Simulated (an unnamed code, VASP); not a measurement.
NaF: VASP beside the unnamed code

Contents of POSCAR:

```
NaF
1.0
    3.9067453069      0.0000000000      0.0000000000
   -1.9533726535      3.3833406819      0.0000000000
    0.0000000000      0.0000000000      4.5968944595
Na F
2 2
Direct
    0.3333333333      0.6666666667     -0.0625000000
    0.6666666667      0.3333333333      0.4375000000
    0.3333333333      0.6666666667      0.4375000000
    0.6666666667      0.3333333333      0.9375000000
```

File INCAR.step1:

```
SYSTEM = NaF
  PREC = Accurate
  ENCUT = 520
  EDIFF = 1E-5
  ISMEAR = 0
  SIGMA = 0.01
  LREAL = .False.
  LASPH = .True.
  NELM = 100
  ALGO = Normal
  ISIF = 2
  LWAVE = .True.
  LCHARG = .False.
  NBANDS = 22
  GGA = PE
  KPAR = 2
```

INCAR.step2

```
SYSTEM = NaF
  PREC = Accurate
  ENCUT = 520
  EDIFF = 1E-6
  ISMEAR = 0
  SIGMA = 0.01
  LREAL = .False.
  LASPH = .True.
  NELM = 100
  ALGO = Normal
  ISIF = 2
  LWAVE = .False.
  LCHARG = .False.
  GGA = PE
  LHFCALC = .True.
  HFSCREEN = 0.2079
  PRECFOCK = Normal
  NBANDS = 22
  ISTART = 1
  KPAR = 2
```

Contents of KPOINTS:

```
regular mesh
0
Gamma
  6 6 4
  0 0 0
```

Input for the unnamed code:

```yaml
crystal:
  lattice:
    - [3.9067453069, 0.0, 0.0]
    - [-1.9533726535, 3.3833406819, 0.0]
    - [0.0, 0.0, 4.5968944595]
  atoms:
    - { symbol: Na, position: [0.3333333333, 0.6666666667, -0.0625] }
    - { symbol: Na, position: [0.6666666667, 0.3333333333, 0.4375] }
    - { symbol: F, position: [0.3333333333, 0.6666666667, 0.4375] }
    - { symbol: F, position: [0.6666666667, 0.3333333333, 0.9375] }
kpoints:
  mp_grid: { grid: [6, 6, 4] }
  band_path:
    path:
      - [0.0, 0.0, 0.0]
      - [0.5, 0.0, 0.0]
      - [0.3333333333, 0.3333333333, 0.0]
      - [0.0, 0.0, 0.5]
      - [0.5, 0.0, 0.5]
      - [0.3333333333, 0.3333333333, 0.5]
    npoints: 1
hamiltonian:
  xc: hse06
scf:
  occupations: { method: fixed }
  n_extra_bands: 5
output:
  forces: true
  stress: true
  eigenvalues: true
  write_density: true
  write_potential: true
  elf: true
  volumetric_format: npy
```

Change from the starting cell: hydrostatic strain +1.0%.

Alike in both runs: task single point; functional HSE06; k mesh 6 × 6 × 4; no spin polarisation.

|  | VASP | unnamed code |
| --- | --- | --- |
| version | VASP 6.6.1 | unnamed code |
| potentials or method | VASP PAW PBE potentials, release 64 (Na_pv, F) | plane waves, PAW |
| plane-wave cutoff (eV) | 520 | 420 |
| occupations | gaussian, width 0.01 eV | fixed |
| valence electrons in the cell | 28 | 32 |

```tsv
	VASP	unnamed code	unnamed code less VASP
gap on the k mesh at the Fermi level (eV)	7.61	7.64	+0.028
pressure (GPa)	-0.1	-0.2	-0.10
traceless stress, the component that is largest in VASP (GPa)	0.06	0.05	-0.006
```

VASP's potentials hold 28 valence electrons a cell and the unnamed code's 32, so a difference there can come from the potentials and not from the codes. The unnamed code's warnings: stress exchange threshold loose, stress scf threshold loose.

Cost of the runs:

- unnamed code: 17 s of wall time on 4 threads of an Arm Neoverse V2, started by `dft run input.yaml --threads 4 --pin off --max-ram 4608MiB --backend cpu --events-out ev --progress --plain --runs-dir out`.

Each run was timed once on a host shared with other jobs, which can slow it. A time includes anything else that the run computed. The unnamed code was a development build. These times show the scale of the cost.
